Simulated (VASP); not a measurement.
A run of VASP 6.6.1:

The input INCAR:

```
PREC = Accurate ; ENCUT = 520
EDIFF = 1E-6 ; ISMEAR = -1
SIGMA = 0.1 ; LREAL = F
LASPH = T ; NELM = 100
ALGO = Normal ; ISIF = 2
LWAVE = F ; LCHARG = F
GGA = PE ; NBANDS = 16
```

The input KPOINTS:

```
Automatic mesh
0
Gamma
  8 8 4
```

The input POSCAR:

```
Cs
1.0
    5.6233121703      0.0000000000      0.0000000000
   -2.8116560851      4.8699311929      0.0000000000
    0.0000000000      0.0000000000      9.2153981262
Cs
2
Direct
    0.3333333333      0.6666666667      0.2500000000
    0.6666666667      0.3333333333      0.7500000000
```

Potentials or basis: VASP PAW PBE potentials, release 64 (Cs_sv).

Run with:

```bash
$ cat potpaw_PBE.64/Cs_sv/POTCAR > POTCAR
$ mpirun -np 1 vasp_std > vasp.out
```

Hardware: 1 thread of AMD EPYC 9R45 96-Core Processor (Zen 5) (shared host).

Q: How long does it take, and how much memory?

A: Run time: 44 s on 1 thread of AMD EPYC 9R45 96-Core Processor (Zen 5) (shared host), peak memory 0.34 GiB. Counts: scf iterations 10, k points 30.
